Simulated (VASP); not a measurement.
Input of a VASP 6.6.1 run:

The input POSCAR:

```
Te4Se
1.0
    0.0000000000      5.6955340000      0.0000000000
    5.6955340000      0.0000000000      0.0000000000
    2.8477670000      2.8477670000     -5.6675970000
Se Te
1 4
Direct
    0.0000000000      0.0000000000      0.0000000000
    0.5000000000      0.0000000000      0.0000000000
    0.0000000000      0.5000000000      0.0000000000
    0.2277000000      0.2277000000      0.5446000000
    0.7723000000      0.7723000000      0.4554000000
```

INCAR.step1

```
PREC = Accurate ; ENCUT = 400
EDIFF = 1E-5 ; ISMEAR = -1
SIGMA = 0.1 ; LREAL = F
LASPH = T ; NELM = 120
ALGO = Normal ; ISIF = 2
LWAVE = T ; NBANDS = 23
GGA = PE ; GGA_COMPAT = F
```

File INCAR.step2:

```
PREC = Accurate ; ENCUT = 400
EDIFF = 1E-6 ; ISMEAR = -1
SIGMA = 0.1 ; LREAL = F
LASPH = T ; NELM = 120
ALGO = Normal ; ISIF = 2
LWAVE = F ; LCHARG = T
GGA = PE ; LHFCALC = T
AEXX = 0.25 ; PRECFOCK = Normal
LELF = T ; LVHAR = T
NBANDS = 23 ; ISTART = 1
GGA_COMPAT = F
```

The input KPOINTS:

```
Automatic mesh
0
Gamma
  2 2 2
```

Potentials or basis: VASP PAW PBE potentials, release 64 (Se, Te).

Run with:

```console
$ cat potpaw_PBE.64/Se/POTCAR potpaw_PBE.64/Te/POTCAR > POTCAR
$ cp INCAR.step1 INCAR
$ mpirun -np 1 vasp_std > vasp.out
$ cp INCAR.step2 INCAR
$ mpirun -np 1 vasp_std > vasp.out
```

Question: Estimate the largest force.

Answer: 0.908 eV/Å.

Question: Estimate the band gap on the k mesh.

Answer: Zero (bands 15 and 16 overlap by 1.55 eV).

Question: Estimate the pressure.

Answer: -3.7 GPa.

Stress tensor (GPa, compression positive):
```
-2.57  0.00  0.00
 0.00 -2.57  0.00
 0.00  0.00 -5.82
```

Caveat: the k points lie up to 0.62 Å⁻¹ apart, too coarse for converged energies and pressures of a metal; the PAW data sets were made with another functional, which shifts forces and pressure a little; spin-orbit coupling is left out, which moves the levels of the heavy elements.

Timing: the PBE0 single point behind this (5 atoms in its input) took 3.7 min on one MPI rank of Intel Xeon 8481C. The host was shared, so the time is rough.
